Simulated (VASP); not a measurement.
# TlS (Pm-3m) in VASP: notebook, part 2 of 2

VASP 6.6.1.

## 3. Relaxation of cell and atoms, LDA, target pressure 5 GPa, at which the enthalpy is minimised

INCAR reads:

```
PREC     = Accurate       # precision mode
ENCUT    = 600            # plane-wave cutoff, eV
EDIFF    = 1E-7           # SCF threshold, eV
ISMEAR   = 1              # smearing method
SIGMA    = 0.1            # smearing width, eV
LREAL    = F              # projectors in reciprocal space
LASPH    = T              # aspherical terms in the spheres
NELM     = 60             # most SCF steps
ALGO     = Normal         # electronic algorithm
ISIF     = 3              # what is computed and relaxed
LWAVE    = F              # write WAVECAR
LCHARG   = F              # write CHGCAR
IBRION   = 2              # ionic algorithm
NSW      = 80             # ionic steps
EDIFFG   = -0.001         # ionic threshold
PSTRESS  = 50.0
```

KPOINTS reads:

```
Automatic mesh
0
Gamma
  8 8 8
```

POSCAR reads:

```
TlS
1.0
    3.5956350000      0.0000000000      0.0000000000
    0.0000000000      3.5956350000      0.0000000000
    0.0000000000      0.0000000000      3.5956350000
Tl S
1 1
Direct
    0.5000000000      0.5000000000      0.5000000000
    0.0000000000      0.0000000000      0.0000000000
```

Potentials or basis: VASP PAW LDA potentials, release 64 (Tl_d, S).

Run with:

```console
> cat potpaw_LDA.64/Tl_d/POTCAR potpaw_LDA.64/S/POTCAR > POTCAR
> mpirun -np 1 vasp_std > vasp.out
```

OUTCAR:

```text
PREC = Accurate
   ENCUT = 600
   EDIFF = 1E-7
   ISMEAR = 1
   LREAL = F
   LASPH = T
   NELM = 60
   ISIF = 3
   IBRION = 2
   NSW = 80
   EDIFFG = -0.001
   PSTRESS = 50.0

 ion  position               nearest neighbor table
   1  0.500  0.500  0.500-   2 3.11   2 3.11   2 3.11   2 3.11   2 3.11   2 3.11   2 3.11   2 3.11

   2  0.000  0.000  0.000-   1 3.11   1 3.11   1 3.11   1 3.11   1 3.11   1 3.11   1 3.11   1 3.11

  LATTYP: Found a simple cubic cell.
 ALAT       =     3.5956350000

  Lattice vectors:

 A1 = (   3.5956350000,   0.0000000000,   0.0000000000)
 A2 = (   0.0000000000,   3.5956350000,   0.0000000000)
 A3 = (   0.0000000000,   0.0000000000,   3.5956350000)

Analysis of symmetry for initial positions (statically):
=====================================================================
 Subroutine PRICEL returns:
 Original cell was already a primitive cell.

 Routine SETGRP: Setting up the symmetry group for a
 simple cubic supercell.

 Subroutine GETGRP returns: Found 48 space group operations
 (whereof 48 operations were pure point group operations)
 out of a pool of 48 trial point group operations.

The static configuration has the point symmetry O_h .

Analysis of symmetry for dynamics (positions and initial velocities):
=====================================================================
 Subroutine PRICEL returns:
 Original cell was already a primitive cell.

 Routine SETGRP: Setting up the symmetry group for a
 simple cubic supercell.

 Subroutine GETGRP returns: Found 48 space group operations
 (whereof 48 operations were pure point group operations)
 out of a pool of 48 trial point group operations.

The dynamic configuration has the point symmetry O_h .

 Subroutine INISYM returns: Found 48 space group operations
 (whereof 48 operations are pure point group operations),
 and found     1 'primitive' translations

----------------------------------------------------------------------------------------

                                     Primitive cell

  volume of cell :      46.4865

  direct lattice vectors                    reciprocal lattice vectors
     3.595635000  0.000000000  0.000000000     0.278114992  0.000000000  0.000000000
     0.000000000  3.595635000  0.000000000     0.000000000  0.278114992  0.000000000
     0.000000000  0.000000000  3.595635000     0.000000000  0.000000000  0.278114992

  length of vectors
     3.595635000  3.595635000  3.595635000     0.278114992  0.278114992  0.278114992

  position of ions in fractional coordinates (direct lattice)
     0.500000000  0.500000000  0.500000000
     0.000000000  0.000000000  0.000000000

  ion indices of the primitive-cell ions
   primitive index   ion index
                 1           1
                 2           2

----------------------------------------------------------------------------------------

 KPOINTS: Automatic mesh

Automatic generation of k-mesh.
 Grid dimensions read from file:
 generate k-points for:    8    8    8

 Generating k-lattice:

  Cartesian coordinates                     Fractional coordinates (reciprocal lattice)
     0.034764374  0.000000000  0.000000000     0.125000000  0.000000000  0.000000000
     0.000000000  0.034764374  0.000000000     0.000000000  0.125000000  0.000000000
[... 50 lines left out ...]
   ISTART =      0    job   : 0-new  1-cont  2-samecut
   ICHARG =      2    charge: 1-file 2-atom 10-const
   ISPIN  =      1    spin polarized calculation?
   LNONCOLLINEAR =      F non collinear calculations
   LSORBIT =      F    spin-orbit coupling
   LASPH  =      T    aspherical Exc in radial PAW
   ENCUT  =  600.0 eV  44.10 Ry    6.64 a.u.   7.18  7.18  7.18*2*pi/ulx,y,z
   NELM   =     60;   NELMIN=  2; NELMDL= -5     # of ELM steps
   EDIFF  = 0.1E-06   stopping-criterion for ELM
   LREAL  =      F    real-space projection
   EDIFFG = -.1E-02   stopping-criterion for IOM
   NSW    =     80    number of steps for IOM
   IBRION =      2    ionic relax: 0-MD 1-quasi-New 2-CG
   NFREE  =      1    steps in history (QN), initial steepest desc. (CG)
   ISIF   =      3    stress and relaxation
   ISYM   =      2    0-nonsym 1-usesym 2-fastsym
   POTIM  = 0.5000    time-step for ionic-motion
   TEBEG  =    0.0;   TEEND  =   0.0 temperature during run
   PSTRESS=   50.0 pullay stress
   NELECT =      19.0000    total number of electrons
   NUPDOWN=      -1.0000    fix difference up-down
   EMIN   =  10.00;   EMAX   =-10.00  energy-range for DOS
   EFERMI =   0.00;   METHOD = LEGACY
   ISMEAR =     1;   SIGMA  =   0.10  broadening in eV -4-tet -1-fermi 0-gaus
   EFERMI_NEDOS =   21; number of points for ismear=-14 and -15
   IALGO  =     38    algorithm
   IMIX   =      4    mixing-type and parameters
     AMIX     =   0.40;   BMIX     =  1.00
     AMIX_MAG =   1.60;   BMIX_MAG =  1.00
  volume/ion in A,a.u.               =      23.24       156.85
  Fermi-wavevector in a.u.,A,eV,Ry     =   1.214928  2.295880 20.082870  1.476049
  Thomas-Fermi vector in A             =   2.350331
   LORBIT       =      0    0 simple, 1 ext, 2 COOP (PROOUT), +10 PAW based schemes
   GGA     = CA    functional components
   LHFCALC =     F    Hartree Fock is set to
   AEXX    =    0.0000 exact exchange contribution
   IVDW    =     0    specifies the selected vdW correction
   LEPSILON=     F    determine dielectric tensor
   LRPA    =     F    only Hartree local field effects (RPA)
 conjugate gradient relaxation of ions
 non-spin polarized calculation
 Methfessel and Paxton  Order N= 1 SIGMA  =   0.10
  energy-cutoff  :      600.00
  volume of cell :       46.49
 maximum number of plane-waves:      1596
 NGX is ok and might be reduce to    30

--------------------------------------- Ionic step        1  -------------------------------------------

 number of electron      19.0000004 magnetization

 Free energy of the ion-electron system (eV)
  ---------------------------------------------------
  ext. energy  EPLUGINS =         0.00000000
  ---------------------------------------------------
  free energy    TOTEN  =        -7.56334973 eV

  energy without entropy =       -7.55752425  energy(sigma->0) =       -7.56140790

------------------------ aborting loop because EDIFF is reached ----------------------------------------

  FORCE on cell =-STRESS in cart. coord.  units (eV):
  Direction    XX          YY          ZZ          XY          YZ          ZX
  --------------------------------------------------------------------------------------
  -------------------------------------------------------------------------------------
  Total       -1.4103870     -1.4103870     -1.4103870      0.0000000      0.0000000     -0.0000000
  in kB      -48.6096040    -48.6096040    -48.6096040      0.0000000      0.0000000     -0.0000000
  external PRESSURE =     -98.6096040 kB  Pullay stress =      50.0000000 kB
[... 63 lines left out ...]
--------------------------------------- Ionic step        3  -------------------------------------------

 number of electron      19.0000002 magnetization

 Free energy of the ion-electron system (eV)
  ---------------------------------------------------
  ext. energy  EPLUGINS =         0.00000000
  ---------------------------------------------------
  free energy    TOTEN  =        -7.59945103 eV

  energy without entropy =       -7.59939612  energy(sigma->0) =       -7.59943273

 E-fermi :   7.2662     XC(G=0): -11.3930

 val. band max:        7.2480092652   @ k =   0.1250   0.1250   0.0000
 cond. band min:       7.3327894951   @ k =   0.3750   0.2500   0.1250
 fundamental gap:      0.0847802299
 Fermi energy:         7.2662409299

 k-point     1 :       0.0000    0.0000    0.0000
  band No.  band energies     occupation
      1      -6.6099      2.00000
      2      -3.9485      2.00000
      3      -3.9485      2.00000
      4      -3.2976      2.00000
      5      -3.2976      2.00000
      6      -3.2976      2.00000
      7       3.4400      2.00000
      8       5.7710      2.00000
      9       5.7710      2.00000
     10       5.7710      2.00000
     11      13.7914      0.00000
     12      13.7914      0.00000
     13      17.5697      0.00000
[... 354 lines left out ...]
  band No.  band energies     occupation
      1      -5.2605      2.00000
      2      -3.6447      2.00000
      3      -3.5818      2.00000
      4      -3.5223      2.00000
      5      -3.1536      2.00000
      6      -2.5050      2.00000
      7       1.4180      2.00000
      8       3.1512      2.00000
      9       4.7247      2.00000
     10       6.7253      2.00000
     11      12.2464      0.00000
     12      12.4970      0.00000
     13      15.5802      0.00000

 [... further k-points ...]

------------------------ aborting loop because EDIFF is reached ----------------------------------------

  FORCE on cell =-STRESS in cart. coord.  units (eV):
  Direction    XX          YY          ZZ          XY          YZ          ZX
  --------------------------------------------------------------------------------------
  -------------------------------------------------------------------------------------
  Total        1.2311134      1.2311134      1.2311134      0.0000000     -0.0000000      0.0000000
  in kB       49.9781425     49.9781425     49.9781425      0.0000000     -0.0000000      0.0000000
  external PRESSURE =      -0.0218575 kB  Pullay stress =      50.0000000 kB
[... 21 lines left out ...]
  energy  without entropy=       -7.5993961196  energy(sigma->0) =       -7.59943273

  enthalpy is  TOTEN    =        -6.3677992169 eV   P V=        1.2316518172

 reached required accuracy - stopping structural energy minimisation
```

It took 48 s on 1 thread of Intel Xeon 8481C, shared host; peak memory 0.18 GiB.

What came out:

```yaml
Free_energy: -7.5995 eV
Relaxed_volume: 19.73 Å³/atom
Relaxed_cell: a = 3.405 Å, b = 3.405 Å, c = 3.405 Å, α = 90.00°, β = 90.00°, γ = 90.00°
Space_group_after_relaxing_to_0.1_Å: Pm-3m (No. 221)
Energy_change_on_relaxing_the_run_minimises_the_enthalpy: -18.1 meV/atom
Ionic_steps: 3
Pressure_after_relaxing: 5.0 GPa
Band_gap_on_the_k_mesh: zero (an odd number of electrons rules out a gap without spin polarisation)
```

Step by step:
| step | energy change (eV) | largest force (eV/Å) | pressure (GPa) | volume (Å³) |
| --- | --- | --- | --- | --- |
| 1 | 0.0000 | 0.0000 | -4.86 | 46.49 |
| 2 | 0.0553 | 0.0000 | 10.26 | 37.51 |
| 3 | -0.0361 | 0.0000 | 5.00 | 39.47 |

Final structure:
```
CELL_PARAMETERS angstrom
3.40468 0.00000 0.00000
0.00000 3.40468 0.00000
0.00000 0.00000 3.40468
ATOMIC_POSITIONS crystal
Tl 0.50000 0.50000 0.50000
S 0.00000 0.00000 0.00000
```

Caveat: the cell is relaxed towards a set pressure, so the run minimises the enthalpy, not the energy; the volume moved by over 15 % at a fixed basis, so the end points are rough; spin-orbit coupling is left out, which moves the levels of the heavy elements; an odd number of electrons without spin polarisation forces a metal; a magnetic or distorted state may lie lower.

The gap in the log of VASP goes by the Fermi energy; the results here count the filled bands.